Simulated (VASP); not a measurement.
# Mo4C in VASP: further runs

Runs on Mo4C. Level: PBEsol. Tasks: single point.

All numbers are computed with VASP 6.6.1; they aren't measurements. Logs are shortened: lines on timing, memory, paths and dates and some standing lists are left out, and cuts for length are marked.

## Step 1: The cell of the first run

The cell holds a slab with vacuum, 5 atoms: a = 3.129 Å, b = 3.129 Å, c = 20.043 Å, α = 90.00°, β = 90.00°, γ = 90.00°.

## Step 2: Single point, PBEsol

Contents of INCAR:

```
PREC     = Accurate       # precision mode
ENCUT    = 520            # plane-wave cutoff, eV
EDIFF    = 1E-7           # SCF threshold, eV
ISMEAR   = 0              # smearing method
SIGMA    = 0.1            # smearing width, eV
LREAL    = False          # projectors in reciprocal space
LASPH    = True           # aspherical terms in the spheres
NELM     = 80             # most SCF steps
ALGO     = Normal         # electronic algorithm
ISIF     = 2              # what is computed and relaxed
LWAVE    = False          # write WAVECAR
LCHARG   = False          # write CHGCAR
LDIPOL   = True         
IDIPOL   = 3            
DIPOL    = 0.5 0.5 0.354
GGA      = PS             # functional
NBANDS   = 38             # bands
```

Contents of KPOINTS:

```
regular mesh
0
Gamma
  9 9 1
```

Contents of POSCAR:

```
Mo4C
1.0
    3.1294301618      0.0000000000      0.0000000000
    0.0000000000      3.1294301618      0.0000000000
    0.0000000000      0.0000000000     20.0433475010
Mo C
4 1
Direct
    0.5000000000      0.5000000000      0.1995674625
    0.0000000000      0.0000000000      0.2776340170
    0.5000000000      0.5000000000      0.3579998479
    0.0000000000      0.0000000000      0.4262435454
    0.0000000000      0.2500000000      0.5073043591
```

Potentials or basis: VASP PAW PBE potentials, release 64 (Mo_sv, C).

Command:

```bash
$ cat potpaw_PBE.64/Mo_sv/POTCAR potpaw_PBE.64/C/POTCAR > POTCAR
$ mpirun -np 1 vasp_std > vasp.out
```

OUTCAR:

```text
PREC = Accurate
   ENCUT = 520
   EDIFF = 1E-7
   ISMEAR = 0
   LREAL = False
   LASPH = True
   NELM = 80
   ISIF = 2
   GGA = PS

 ion  position               nearest neighbor table
   1  0.500  0.500  0.200-   2 2.71   2 2.71   2 2.71   2 2.71   3 3.18
   2  0.000  0.000  0.278-   1 2.71   1 2.71   1 2.71   1 2.71   3 2.74   3 2.74   3 2.74   3 2.74
                             4 2.98
   3  0.500  0.500  0.358-   4 2.60   4 2.60   4 2.60   4 2.60   2 2.74   2 2.74   2 2.74   2 2.74
                             1 3.18
   4  0.000  0.000  0.426-   5 1.80   3 2.60   3 2.60   3 2.60   3 2.60   2 2.98
   5  0.000  0.250  0.507-   4 1.80

  LATTYP: Found a simple tetragonal cell.
 ALAT       =     3.1294301618
 C/A-ratio  =     6.4047914364

  Lattice vectors:

 A1 = (   3.1294301618,   0.0000000000,   0.0000000000)
 A2 = (   0.0000000000,   3.1294301618,   0.0000000000)
 A3 = (   0.0000000000,   0.0000000000,  20.0433475010)

Analysis of symmetry for initial positions (statically):
=====================================================================
 Subroutine PRICEL returns:
 Original cell was already a primitive cell.

 Routine SETGRP: Setting up the symmetry group for a
 simple tetragonal supercell.

 Subroutine GETGRP returns: Found  2 space group operations
 (whereof  2 operations were pure point group operations)
 out of a pool of 16 trial point group operations.

The static configuration has the point symmetry C_1h.

Analysis of symmetry for dynamics (positions and initial velocities):
=====================================================================
 Subroutine PRICEL returns:
 Original cell was already a primitive cell.

 Routine SETGRP: Setting up the symmetry group for a
 simple tetragonal supercell.

 Subroutine GETGRP returns: Found  2 space group operations
 (whereof  2 operations were pure point group operations)
 out of a pool of 16 trial point group operations.

The dynamic configuration has the point symmetry C_1h.

 Subroutine INISYM returns: Found  2 space group operations
 (whereof  2 operations are pure point group operations),
 and found     1 'primitive' translations

----------------------------------------------------------------------------------------

                                     Primitive cell

  volume of cell :     196.2912

  direct lattice vectors                    reciprocal lattice vectors
     3.129430162  0.000000000  0.000000000     0.319546994  0.000000000  0.000000000
     0.000000000  3.129430162  0.000000000     0.000000000  0.319546994  0.000000000
     0.000000000  0.000000000 20.043347501     0.000000000  0.000000000  0.049891866

[... 100 lines left out ...]
   NUPDOWN=      -1.0000    fix difference up-down
   EMIN   =  10.00;   EMAX   =-10.00  energy-range for DOS
   EFERMI =   0.00;   METHOD = LEGACY
   ISMEAR =     0;   SIGMA  =   0.10  broadening in eV -4-tet -1-fermi 0-gaus
   EFERMI_NEDOS =   21; number of points for ismear=-14 and -15
   IALGO  =     38    algorithm
   IMIX   =      4    mixing-type and parameters
     AMIX     =   0.40;   BMIX     =  1.00
     AMIX_MAG =   1.60;   BMIX_MAG =  1.00
  volume/ion in A,a.u.               =      39.26       264.93
  Fermi-wavevector in a.u.,A,eV,Ry     =   1.102787  2.083965 16.546579  1.216139
  Thomas-Fermi vector in A             =   2.239235
   LORBIT       =      0    0 simple, 1 ext, 2 COOP (PROOUT), +10 PAW based schemes
   GGA     = PS    functional components
   LHFCALC =     F    Hartree Fock is set to
   AEXX    =    0.0000 exact exchange contribution
   IVDW    =     0    specifies the selected vdW correction
   LEPSILON=     F    determine dielectric tensor
   LRPA    =     F    only Hartree local field effects (RPA)
 non-spin polarized calculation
 Gauss-broadening in eV      SIGMA  =   0.10
  energy-cutoff  :      520.00
  volume of cell :      196.29
 maximum number of plane-waves:      5322
   NGX = 11   NGY = 11   NGZ = 75

 dipolmoment           0.000000      0.000000     -0.133448 electrons x Angstroem

 number of electron      59.9999998 magnetization

 dipolmoment           0.000000      0.000000      0.140000 electrons x Angstroem

 Free energy of the ion-electron system (eV)
  ---------------------------------------------------
  ext. energy  EPLUGINS =         0.00000000
  ---------------------------------------------------
  free energy    TOTEN  =       -48.88912304 eV

  energy without entropy =      -48.86582746  energy(sigma->0) =      -48.87747525

 E-fermi :   0.7607     XC(G=0):  -5.8618

 val. band max:        0.7434025224   @ k =   0.0000   0.4444   0.0000
 cond. band min:       0.7690065485   @ k =   0.2222   0.2222   0.0000
 fundamental gap:      0.0256040260
 Fermi energy:         0.7607305372

 k-point     1 :       0.0000    0.0000    0.0000
  band No.  band energies     occupation
      1     -60.1983      2.00000
      2     -60.0027      2.00000
      3     -59.7847      2.00000
      4     -59.4365      2.00000
      5     -34.5101      2.00000
      6     -34.4480      2.00000
[... 973 lines left out ...]
     37       3.4503      0.00000
     38       3.6447      0.00000

 [... further k-points ...]

------------------------ aborting loop because EDIFF is reached ----------------------------------------

 vacuum level on the upper side and lower side of the slab       (xc-potential included)         1.144        -1.435

  FORCE on cell =-STRESS in cart. coord.  units (eV):
  Direction    XX          YY          ZZ          XY          YZ          ZX
  --------------------------------------------------------------------------------------
  -------------------------------------------------------------------------------------
  Total       -2.7104682     -4.5471284     -0.2605324      0.0000000      2.3184644      0.0000000
  in kB      -22.1235140    -37.1147907     -2.1265303      0.0000000     18.9238819      0.0000000
  external PRESSURE =     -20.4549450 kB  Pullay stress =       0.0000000 kB

 VOLUME and BASIS-vectors are now :
 -----------------------------------------------------------------------------
  energy-cutoff  :      520.00
  volume of cell :      196.29
      direct lattice vectors                 reciprocal lattice vectors
     3.129430162  0.000000000  0.000000000     0.319546994  0.000000000  0.000000000
     0.000000000  3.129430162  0.000000000     0.000000000  0.319546994  0.000000000
     0.000000000  0.000000000 20.043347501     0.000000000  0.000000000  0.049891866

 POSITION                                       TOTAL-FORCE (eV/Angst)
 -----------------------------------------------------------------------------------
      1.56472      1.56472      4.00000         0.000000     -0.149483      1.898441
      0.00000      0.00000      5.56472         0.000000      0.277469     -1.995057
      1.56472      1.56472      7.17552         0.000000     -0.125577     -1.710982
      0.00000      0.00000      8.54335         0.000000     -1.414377      1.744639
      0.00000      0.78236     10.16808         0.000000      1.411968      0.062959
 -----------------------------------------------------------------------------------
    total drift:                                0.000000     -0.000015      0.000232

  FREE ENERGIE OF THE ION-ELECTRON SYSTEM (eV)
  ---------------------------------------------------
  free  energy   TOTEN  =       -48.8891230392 eV

  energy  without entropy=      -48.8658274571  energy(sigma->0) =      -48.87747525

 vacuum level on the upper side and lower side of the slab         7.189         4.543
```

OSZICAR:

```text
N       E                     dE             d eps       ncg     rms          rms(c)
DAV:   1     0.605699183001E+03    0.60570E+03   -0.37667E+04  2412   0.142E+03
DAV:   2    -0.307837706087E+02   -0.63648E+03   -0.62185E+03  2212   0.425E+02
DAV:   3    -0.533923810621E+02   -0.22609E+02   -0.21609E+02  2472   0.706E+01
[... 26 lines left out ...]
DAV:  30    -0.488891155920E+02   -0.11157E-04   -0.75049E-07  1748   0.336E-03    0.336E-03
DAV:  31    -0.488891204537E+02   -0.48617E-05   -0.38393E-07  1572   0.234E-03    0.336E-03
DAV:  32    -0.488891223171E+02   -0.18635E-05   -0.18981E-06  1904   0.445E-03    0.133E-03
DAV:  33    -0.488891228855E+02   -0.56834E-06   -0.91695E-08  1382   0.119E-03    0.578E-04
DAV:  34    -0.488891230000E+02   -0.11449E-06   -0.30207E-08  1132   0.610E-04    0.153E-04
DAV:  35    -0.488891230392E+02   -0.39196E-07   -0.76519E-09   998   0.319E-04
   1 F= -.48889123E+02 E0= -.48877475E+02  d E =-.232956E-01
```

stdout:

```text
POSCAR found type information on POSCAR MoC
 POSCAR found :  2 types and       5 ions
 scaLAPACK will be used
 -----------------------------------------------------------------------------
|                                                                             |
|                                                                             |
|     You enforced a specific xc type in the INCAR file but a different       |
|     I HOPE YOU KNOW WHAT YOU ARE DOING!                                     |
|                                                                             |
 -----------------------------------------------------------------------------

 LDA part: xc-table for (Slater+PW92), standard interpolation
 POSCAR, INCAR and KPOINTS ok, starting setup
 FFT: planning ... GRIDC
 FFT: planning ... GRID_SOFT
 FFT: planning ... GRID
 WAVECAR not read
 entering main loop
```

Run time: 6.7 min. Hardware: 1 thread of Intel Xeon Platinum 8175M at 2.50GHz (Skylake/Cascade Lake), shared host; peak memory 0.36 GiB.

Results:

| Item | Value |
| --- | --- |
| Free energy | -48.8891 eV |
| Largest force | 2.246 eV/Å |
| Band gap on the k mesh | zero (bands 30 and 31 overlap by 0.53 eV) |

Forces on the atoms (eV/Å):
```
Mo   0.000 -0.149  1.898
Mo   0.000  0.277 -1.995
Mo   0.000 -0.126 -1.711
Mo   0.000 -1.414  1.745
C    0.000  1.412  0.063
```

Caveat: the PAW data sets were made with another functional, which shifts forces and pressure a little.

## Step 3: Single point, PBEsol

Contents of INCAR:

```
PREC     = Accurate       # precision mode
ENCUT    = 520            # plane-wave cutoff, eV
EDIFF    = 1E-6           # SCF threshold, eV
ISMEAR   = 0              # smearing method
SIGMA    = 0.1            # smearing width, eV
LREAL    = F              # projectors in reciprocal space
LASPH    = T              # aspherical terms in the spheres
NELM     = 100            # most SCF steps
ALGO     = Normal         # electronic algorithm
ISIF     = 2              # what is computed and relaxed
LWAVE    = F              # write WAVECAR
LCHARG   = F              # write CHGCAR
LDIPOL   = T            
IDIPOL   = 3            
DIPOL    = 0.5 0.5 0.345
GGA      = PS             # functional
NBANDS   = 38             # bands
```

Contents of KPOINTS:

```
Automatic mesh
0
Gamma
  9 9 1
```

POSCAR, as its differences from that of step 2:

```diff
@@ -12,2 +12,2 @@
     0.0000000000      0.0000000000      0.4262435454
-    0.0000000000      0.2500000000      0.5073043591
+    0.2500000000      0.5000000000      0.4658993995
```

Potentials or basis: VASP PAW PBE potentials, release 64 (Mo_sv, C).

Command:

```bash
$ cat potpaw_PBE.64/Mo_sv/POTCAR potpaw_PBE.64/C/POTCAR > POTCAR
$ mpirun -np 1 vasp_std > vasp.out
```

Wall time 7.6 min (1 thread of Intel Xeon Platinum 8175M at 2.50GHz (Skylake/Cascade Lake), shared host); peak memory 0.35 GiB.

The run converged. Its results:

```
Free energy            : -51.2735 eV
Largest force          : 3.358 eV/Å
Band gap on the k mesh : zero (bands 30 and 31 overlap by 1.25 eV)
```

Forces in eV/Å, atoms in the order of the input:
```
Mo  -0.250  0.000  1.906
Mo   0.651  0.000 -1.774
Mo  -0.960  0.000 -3.003
Mo  -1.792  0.000  2.840
C    2.351  0.000  0.031
```

Levels at points of the mesh, in eV from the Fermi level:
```tsv
k point	band 27	band 28	band 29	band 30	band 31	band 32	band 33	band 34
(0.00, 0.00, 0.00)	-1.32	-1.07	-0.68	-0.26	-0.10	0.32	0.35	0.54
```

Caveat: the PAW data sets were made with another functional, which shifts forces and pressure a little.

## Step 4: Single point, PBEsol

Contents of INCAR:

```
PREC = Accurate
ENCUT = 520
EDIFF = 1E-6
ISMEAR = 0
SIGMA = 0.1
LREAL = False
LASPH = True
NELM = 100
ALGO = Normal
ISIF = 2
LWAVE = False
LCHARG = False
LDIPOL = True
IDIPOL = 3
DIPOL = 0.5 0.5 0.355
GGA = PS
NBANDS = 38
```

KPOINTS is that of step 3.

POSCAR, as its differences from that of step 3:

```diff
@@ -12,2 +12,2 @@
     0.0000000000      0.0000000000      0.4262435454
-    0.2500000000      0.5000000000      0.4658993995
+    0.0000000000      0.1250000000      0.5147618990
```

Command:

```bash
$ cat potpaw_PBE.64/Mo_sv/POTCAR potpaw_PBE.64/C/POTCAR > POTCAR
$ mpirun -np 1 vasp_std > vasp.out
```

It took 8.2 min on 1 thread of Intel Xeon Platinum 8175M at 2.50GHz (Skylake/Cascade Lake), shared host; peak memory 0.35 GiB.

It converged, with:

- Free energy: -48.4760 eV
- Largest force: 2.039 eV/Å
- Band gap on the k mesh: zero (bands 30 and 31 overlap by 0.45 eV)

Forces on the atoms (eV/Å):
```
Mo   0.000 -0.129  1.954
Mo   0.000  0.193 -2.030
Mo   0.000 -0.053 -1.653
Mo   0.000 -0.749  1.661
C    0.000  0.737  0.068
```

Levels at points of the mesh, in eV from the Fermi level:
```csv
k point,band 27,band 28,band 29,band 30,band 31,band 32,band 33,band 34
"(0.00, 0.00, 0.00)",-0.96,-0.79,-0.74,-0.20,-0.09,0.36,0.50,0.50
```

Caveat: the PAW data sets were made with another functional, which shifts forces and pressure a little.

## Step 5: Single point, PBEsol

Contents of INCAR:

```
SYSTEM = Mo4C
  PREC = Accurate
  ENCUT = 520
  EDIFF = 1E-6
  ISMEAR = 0
  SIGMA = 0.1
  LREAL = .False.
  LASPH = .True.
  NELM = 80
  ALGO = Normal
  ISIF = 2
  LWAVE = .False.
  LCHARG = .False.
  LDIPOL = .True.
  IDIPOL = 3
  DIPOL = 0.5 0.5 0.351
  GGA = PS
  NBANDS = 38
```

Contents of KPOINTS:

```
regular mesh
0
Gamma
  9 9 1
  0 0 0
```

POSCAR, as its differences from that of step 4:

```diff
@@ -12,2 +12,2 @@
     0.0000000000      0.0000000000      0.4262435454
-    0.0000000000      0.1250000000      0.5147618990
+    0.0000000000      0.3750000000      0.4938479963
```

Command:

```bash
$ cat potpaw_PBE.64/Mo_sv/POTCAR potpaw_PBE.64/C/POTCAR > POTCAR
$ mpirun -np 1 vasp_std > vasp.out
```

Run time: 10 min. Hardware: 1 thread of Intel Xeon Platinum 8175M at 2.50GHz (Skylake/Cascade Lake), shared host; peak memory 0.35 GiB.

Results (log left out):

| Property | Result |
| --- | --- |
| Free energy | -49.6214 eV |
| Largest force | 3.060 eV/Å |
| Band gap on the k mesh | zero (bands 30 and 31 overlap by 0.86 eV) |

Forces in eV/Å, atoms in the order of the input:
```
Mo   0.000 -0.205  1.905
Mo   0.000  0.350 -1.940
Mo   0.000 -0.170 -1.857
Mo   0.000 -2.448  1.836
C    0.000  2.473  0.056
```

Levels at points of the mesh, in eV from the Fermi level:
| k point | band 28 | band 29 | band 30 | band 31 | band 32 | band 33 |
| --- | --- | --- | --- | --- | --- | --- |
| (0.00, 0.00, 0.00) | -1.11 | -0.89 | -0.15 | 0.01 | 0.07 | 0.38 |

Caveat: the PAW data sets were made with another functional, which shifts forces and pressure a little.

## Step 6: The runs side by side

```csv
cell,gap on the mesh (eV),largest force (eV/Å)
"as given, atomic positions A",none,2.25
"as given, atomic positions B",none,3.36
"as given, atomic positions C",none,2.04
"as given, atomic positions D",none,3.06
```

Alike in all rows: task single point; level PBEsol; potentials or basis VASP PAW PBE potentials, release 64 (Mo_sv, C); no spin polarisation; k mesh 9 × 9 × 1; cutoff (eV) 520; smearing gaussian 0.1 eV.

Caveats: the PAW data sets were made with another functional, which shifts forces and pressure a little.

Total energies depend on the potentials used, so only differences within one code and one set of settings carry meaning.

The gap in the log of VASP goes by the Fermi energy; the results here count the filled bands.